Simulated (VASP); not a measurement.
## GaN: single point with LDA

GaN, a slab with vacuum:

```xyz
2
Lattice="3.1663 0.0000 0.0000 -1.5831 2.7421 0.0000 0.0000 0.0000 18.0000" Properties=species:S:1:pos:R:3 pbc="T T T"
Ga    0.0000    1.8281    7.1463
N     1.5831    0.9140    7.1364
```

```json
{
  "Program": "VASP 6.6.1",
  "Task": "single point",
  "Functional": "LDA",
  "Potentials or basis": "VASP PAW LDA potentials, release 64 (Ga_d, N)",
  "Cutoff": "520 eV",
  "k mesh": "12 × 12 × 1",
  "Occupations": "gaussian, width 0.04 eV",
  "Spin": "no spin polarisation"
}
```

The largest force is 0.042 eV/Å and the band gap on the k mesh is 2.40 eV (least direct gap 2.64 eV).

Forces in eV/Å, atoms in the order of the input:
```
Ga   0.000  0.000 -0.042
N    0.000  0.000  0.042
```

Levels at points of the mesh, in eV from the valence-band top:
```csv
k point,band 5,band 6,band 7,band 8,band 9,band 10,band 11,band 12,band 13,band 14
"(0.00, 0.00, 0.00)",-13.15,-12.42,-2.76,-0.24,-0.24,2.40,5.04,5.46,6.18,6.64
"(0.50, 0.00, 0.00)",-13.12,-11.15,-6.27,-2.15,-0.37,4.72,5.42,8.38,9.51,9.85
```

It took 73 s on 1 thread of Intel Xeon 8481C (shared host), peak memory 0.23 GiB.
